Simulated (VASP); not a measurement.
# Si (Fd-3m) in VASP: notebook, part 2 of 2

VASP 6.6.1. The steps go on from the part before.

**3. Relaxation of cell and atoms, PBE**

INCAR

```
PREC     = Accurate       # precision mode
ENCUT    = 500            # plane-wave cutoff, eV
EDIFF    = 1E-7           # SCF threshold, eV
ISMEAR   = 0              # smearing method
SIGMA    = 0.01           # smearing width, eV
LREAL    = F              # projectors in reciprocal space
LASPH    = T              # aspherical terms in the spheres
NELM     = 120            # most SCF steps
ALGO     = Normal         # electronic algorithm
ISIF     = 3              # what is computed and relaxed
LWAVE    = F              # write WAVECAR
LCHARG   = F              # write CHGCAR
GGA      = PE             # functional
IBRION   = 2              # ionic algorithm
NSW      = 80             # ionic steps
EDIFFG   = -0.001         # ionic threshold
GGA_COMPAT= F            
NELMIN   = 4
```

KPOINTS

```
Automatic mesh
0
Gamma
  12 12 12
```

POSCAR

```
Si
1.0
    0.0000000000      2.7346886907      2.7346886907
    2.7346886907      0.0000000000      2.7346886907
    2.7346886907      2.7346886907      0.0000000000
Si
2
Direct
    0.0000000000      0.0000000000      0.0000000000
    0.2500000000      0.2500000000      0.2500000000
```

Potentials or basis: VASP PAW PBE potentials, release 64 (Si).

On the command line:

```
$ cat potpaw_PBE.64/Si/POTCAR > POTCAR
$ mpirun -np 1 vasp_std > vasp.out
```

OUTCAR:

```text
PREC = Accurate
   ENCUT = 500
   EDIFF = 1E-7
   ISMEAR = 0
   LREAL = F
   LASPH = T
   NELM = 120
   ISIF = 3
   GGA = PE
   IBRION = 2
   NSW = 80
   EDIFFG = -0.001
   NELMIN = 4

 ion  position               nearest neighbor table
   1  0.000  0.000  0.000-   2 2.37   2 2.37   2 2.37   2 2.37
   2  0.250  0.250  0.250-   1 2.37   1 2.37   1 2.37   1 2.37

  LATTYP: Found a face centered cubic cell.
 ALAT       =     5.4693773814

  Lattice vectors:

 A1 = (   0.0000000000,   2.7346886907,   2.7346886907)
 A2 = (   2.7346886907,   0.0000000000,   2.7346886907)
 A3 = (   2.7346886907,   2.7346886907,   0.0000000000)

Analysis of symmetry for initial positions (statically):
=====================================================================
 Subroutine PRICEL returns:
 Original cell was already a primitive cell.

 Routine SETGRP: Setting up the symmetry group for a
 face centered cubic supercell.

 Subroutine GETGRP returns: Found 48 space group operations
 (whereof 24 operations were pure point group operations)
 out of a pool of 48 trial point group operations.

The static configuration has the point symmetry T_d .
 The point group associated with its full space group is O_h .

Analysis of symmetry for dynamics (positions and initial velocities):
=====================================================================
 Subroutine PRICEL returns:
 Original cell was already a primitive cell.

 Routine SETGRP: Setting up the symmetry group for a
 face centered cubic supercell.

 Subroutine GETGRP returns: Found 48 space group operations
 (whereof 24 operations were pure point group operations)
 out of a pool of 48 trial point group operations.

The dynamic configuration has the point symmetry T_d .
 The point group associated with its full space group is O_h .

 Subroutine INISYM returns: Found 48 space group operations
 (whereof 24 operations are pure point group operations),
 and found     1 'primitive' translations

----------------------------------------------------------------------------------------

                                     Primitive cell

  volume of cell :      40.9029

  direct lattice vectors                    reciprocal lattice vectors
     0.000000000  2.734688691  2.734688691    -0.182836168  0.182836168  0.182836168
     2.734688691  0.000000000  2.734688691     0.182836168 -0.182836168  0.182836168
     2.734688691  2.734688691  0.000000000     0.182836168  0.182836168 -0.182836168

  length of vectors
     3.867433835  3.867433835  3.867433835     0.316681532  0.316681532  0.316681532

  position of ions in fractional coordinates (direct lattice)
     0.000000000  0.000000000  0.000000000
     0.250000000  0.250000000  0.250000000

  ion indices of the primitive-cell ions
   primitive index   ion index
                 1           1
                 2           2

----------------------------------------------------------------------------------------

 KPOINTS: Automatic mesh

Automatic generation of k-mesh.
[... 50 lines left out ...]
   total plane-waves  NPLWV =  21952
   dimension x,y,z NGX =    28 NGY =   28 NGZ =   28
   dimension x,y,z NGXF=    56 NGYF=   56 NGZF=   56
   ions per type =               2
   NGX,Y,Z   is equivalent  to a cutoff of  12.04, 12.04, 12.04 a.u.
   NGXF,Y,Z  is equivalent  to a cutoff of  24.07, 24.07, 24.07 a.u.
 SYSTEM =  unknown system
   PREC   = accura    normal or accurate (medium, high low for compatibility)
   ISTART =      0    job   : 0-new  1-cont  2-samecut
   ICHARG =      2    charge: 1-file 2-atom 10-const
   ISPIN  =      1    spin polarized calculation?
   LNONCOLLINEAR =      F non collinear calculations
   LSORBIT =      F    spin-orbit coupling
   LASPH  =      T    aspherical Exc in radial PAW
   ENCUT  =  500.0 eV  36.75 Ry    6.06 a.u.   7.05  7.05  7.05*2*pi/ulx,y,z
   NELM   =    120;   NELMIN=  4; NELMDL= -5     # of ELM steps
   EDIFF  = 0.1E-06   stopping-criterion for ELM
   LREAL  =      F    real-space projection
   EDIFFG = -.1E-02   stopping-criterion for IOM
   NSW    =     80    number of steps for IOM
   IBRION =      2    ionic relax: 0-MD 1-quasi-New 2-CG
   NFREE  =      1    steps in history (QN), initial steepest desc. (CG)
   ISIF   =      3    stress and relaxation
   ISYM   =      2    0-nonsym 1-usesym 2-fastsym
   POTIM  = 0.5000    time-step for ionic-motion
   TEBEG  =    0.0;   TEEND  =   0.0 temperature during run
   PSTRESS=    0.0 pullay stress
   NELECT =       8.0000    total number of electrons
   NUPDOWN=      -1.0000    fix difference up-down
   EMIN   =  10.00;   EMAX   =-10.00  energy-range for DOS
   EFERMI =   0.00;   METHOD = LEGACY
   ISMEAR =     0;   SIGMA  =   0.01  broadening in eV -4-tet -1-fermi 0-gaus
   EFERMI_NEDOS =   21; number of points for ismear=-14 and -15
   IALGO  =     38    algorithm
   IMIX   =      4    mixing-type and parameters
     AMIX     =   0.40;   BMIX     =  1.00
     AMIX_MAG =   1.60;   BMIX_MAG =  1.00
  volume/ion in A,a.u.               =      20.45       138.01
  Fermi-wavevector in a.u.,A,eV,Ry     =   0.950284  1.795777 12.286611  0.903040
  Thomas-Fermi vector in A             =   2.078647
   LORBIT       =      0    0 simple, 1 ext, 2 COOP (PROOUT), +10 PAW based schemes
   GGA     = PE    functional components
   LHFCALC =     F    Hartree Fock is set to
   AEXX    =    0.0000 exact exchange contribution
   IVDW    =     0    specifies the selected vdW correction
   LEPSILON=     F    determine dielectric tensor
   LRPA    =     F    only Hartree local field effects (RPA)
 conjugate gradient relaxation of ions
 non-spin polarized calculation
 Gauss-broadening in eV      SIGMA  =   0.01
  energy-cutoff  :      500.00
  volume of cell :       40.90
 maximum number of plane-waves:      1056
   NGX = 15   NGY = 15   NGZ = 15

--------------------------------------- Ionic step        1  -------------------------------------------

 number of electron       8.0000000 magnetization

 Free energy of the ion-electron system (eV)
  ---------------------------------------------------
  ext. energy  EPLUGINS =         0.00000000
  ---------------------------------------------------
  free energy    TOTEN  =       -10.84976432 eV

  energy without entropy =      -10.84976432  energy(sigma->0) =      -10.84976432

------------------------ aborting loop because EDIFF is reached ----------------------------------------

  FORCE on cell =-STRESS in cart. coord.  units (eV):
  Direction    XX          YY          ZZ          XY          YZ          ZX
  --------------------------------------------------------------------------------------
  -------------------------------------------------------------------------------------
  Total       -0.0101157     -0.0101157     -0.0101157     -0.0000000     -0.0000000     -0.0000000
  in kB       -0.3962369     -0.3962369     -0.3962369     -0.0000000     -0.0000000     -0.0000000
  external PRESSURE =      -0.3962369 kB  Pullay stress =       0.0000000 kB
[... 59 lines left out ...]
--------------------------------------- Ionic step        3  -------------------------------------------

 number of electron       8.0000000 magnetization

 Free energy of the ion-electron system (eV)
  ---------------------------------------------------
  ext. energy  EPLUGINS =         0.00000000
  ---------------------------------------------------
  free energy    TOTEN  =       -10.84976716 eV

  energy without entropy =      -10.84976716  energy(sigma->0) =      -10.84976716

 E-fermi :   5.7203     XC(G=0):  -9.3279

 val. band max:        5.6172981104   @ k =   0.0000   0.0000   0.0000
 cond. band min:       6.2273999633   @ k =   0.4167   0.4167   0.0000
 fundamental gap:      0.6101018529
 Fermi energy:         5.7203372673

 k-point     1 :       0.0000    0.0000    0.0000
  band No.  band energies     occupation
      1      -6.1983      2.00000
      2       5.6173      2.00000
      3       5.6173      2.00000
      4       5.6173      2.00000
      5       8.1744      0.00000
      6       8.1744      0.00000
      7       8.1744      0.00000
      8       8.7528      0.00000
[... 243 lines left out ...]
 k-point    24 :      -0.4167    0.1667    0.0000
  band No.  band energies     occupation
      1      -3.6491      2.00000
      2      -1.0619      2.00000
      3       2.6775      2.00000
      4       4.0560      2.00000
      5       7.7927      0.00000
      6       9.6389      0.00000
      7      10.0001      0.00000
      8      13.5149      0.00000

 [... further k-points ...]

------------------------ aborting loop because EDIFF is reached ----------------------------------------

  FORCE on cell =-STRESS in cart. coord.  units (eV):
  Direction    XX          YY          ZZ          XY          YZ          ZX
  --------------------------------------------------------------------------------------
  -------------------------------------------------------------------------------------
  Total        0.0012794      0.0012794      0.0012794      0.0000000      0.0000000     -0.0000000
  in kB        0.0501378      0.0501378      0.0501378      0.0000000      0.0000000     -0.0000000
  external PRESSURE =       0.0501378 kB  Pullay stress =       0.0000000 kB
[... 17 lines left out ...]
  FREE ENERGIE OF THE ION-ELECTRON SYSTEM (eV)
  ---------------------------------------------------
  free  energy   TOTEN  =       -10.8497671646 eV

  energy  without entropy=      -10.8497671646  energy(sigma->0) =      -10.84976716

 reached required accuracy - stopping structural energy minimisation
```

Run time: 28 s. Hardware: 1 thread of Intel Xeon 8481C, shared host; peak memory 0.16 GiB.

What came out:

```yaml
Free_energy: -10.8498 eV
Relaxed_volume: 20.44 Å³/atom
Relaxed_cell: a = 3.867 Å, b = 3.867 Å, c = 3.867 Å, α = 60.00°, β = 60.00°, γ = 60.00°
Space_group_after_relaxing_to_0.1_Å: Fd-3m (No. 227)
Energy_gained_by_relaxing: 0.0 meV/atom
Ionic_steps: 3
Pressure_after_relaxing: 0.0 GPa
Band_gap_on_the_k_mesh: 0.61 eV (least direct gap 2.56 eV)
```

Final structure:
```
Si
1.0
     0.00000    2.73423    2.73423
     2.73423    0.00000    2.73423
     2.73423    2.73423    0.00000
Si
2
Cartesian
  0.0000 0.0000 0.0000
  1.3671 1.3671 1.3671
```

A k mesh can miss the band edges.

**4. Single point, PBE**

INCAR

```
ALGO = Normal ; EDIFF = 1E-6
ENCUT = 500 ; GGA = PE
GGA_COMPAT = False ; ISIF = 2
ISMEAR = 0 ; LASPH = True
LCHARG = False ; LREAL = False
LWAVE = False ; NBANDS = 11
NELM = 120 ; PREC = Accurate
SIGMA = 0.01
```

KPOINTS

```
k-points
0
Gamma
  12 12 12
```

POSCAR

```
Si
1.0
    0.0000000000      2.7350148138      2.7350148138
    2.7350148138      0.0000000000      2.7350148138
    2.7350148138      2.7350148138      0.0000000000
Si
2
Direct
    0.0000000000      0.0000000000      0.0000000000
    0.2500000000      0.2500000000      0.2500000000
```

On the command line:

```
$ cat potpaw_PBE.64/Si/POTCAR > POTCAR
$ mpirun -np 1 vasp_std > vasp.out
```

Run time: 17 s. Hardware: 1 thread of Intel Xeon (Emerald Rapids), shared host; peak memory 0.16 GiB.

The run converged. Its results:

```
Free energy            : -10.8498 eV
Pressure               : -0.1 GPa
Band gap on the k mesh : 0.61 eV (least direct gap 2.56 eV)
```

Levels at points of the mesh, in eV from the valence-band top:
```tsv
k point	band 1	band 2	band 3	band 4	band 5	band 6	band 7	band 8
(0.00, 0.00, 0.00)	-11.81	0.00	0.00	0.00	2.56	2.56	2.56	3.13
(0.50, 0.00, 0.00)	-9.53	-6.87	-1.18	-1.18	1.46	3.35	3.35	7.70
(0.50, 0.50, 0.00)	-7.74	-7.74	-2.79	-2.79	0.75	0.75	9.93	9.93
```

A k mesh can miss the band edges.

**5. The runs side by side**

```csv
task,level,cell,k mesh,cutoff (eV),smearing,grid for exact exchange (PRECFOCK),second try,share of exact exchange,screening parameter,gap on the mesh (eV),pressure (GPa)
single point,HSE06,"a = 3.867 Å, angles 60.0°, 2 atoms",8 × 8 × 8,450,gaussian 0.02 eV,Normal,timeout,0.25,0.2079 1/Å,1.22,-1.9
relaxation of cell and atoms,PBE,"relaxed from a = 3.867 Å, angles 60.0°, 2 atoms",12 × 12 × 12,500,gaussian 0.01 eV,-,-,-,-,0.61,0.0
single point,PBE,"a = 3.868 Å, angles 60.0°, 2 atoms",12 × 12 × 12,500,gaussian 0.01 eV,-,-,-,-,0.61,-0.1
```

Alike in all rows: potentials or basis VASP PAW PBE potentials, release 64 (Si); no spin polarisation.

Caveats: the PAW data sets were made with another functional, which shifts forces and pressure a little (at least some runs).

Absolute energies hang on the potentials; compare differences alone.
